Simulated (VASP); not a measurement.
Here is a VASP 6.6.1 calculation.

The input INCAR:

```
  PREC = Accurate
  ENCUT = 600
  EDIFF = 1E-6
  ISMEAR = 0
  SIGMA = 0.1
  LREAL = F
  LASPH = T
  NELM = 120
  ALGO = Normal
  ISIF = 2
  LWAVE = F
  LCHARG = F
  GGA = CA
  NBANDS = 12
  GGA_COMPAT = F
```

Contents of KPOINTS:

```
regular mesh
0
Gamma
  20 20 20
```

File POSCAR:

```
Cu
1.0
    0.0000000000      1.7589678683      1.7589678683
    1.7589678683      0.0000000000      1.7589678683
    1.7589678683      1.7589678683      0.0000000000
Cu
1
Direct
    0.0000000000      0.0000000000      0.0000000000
```

Potentials or basis: VASP PAW LDA potentials, release 64 (Cu).

Launch:

```console
$ cat potpaw_LDA.64/Cu/POTCAR > POTCAR
$ mpirun -np 1 vasp_std > vasp.out
```

(1) Estimate the band gap on the k mesh.

(2) Predict the pressure.

Results:

(1) zero (an odd number of electrons rules out a gap without spin polarisation).

(2) 1.0 GPa.

The LDA single point behind this needed 30 s of wall time on one MPI rank of Intel Xeon 8481C. The host was shared, so the time is rough.
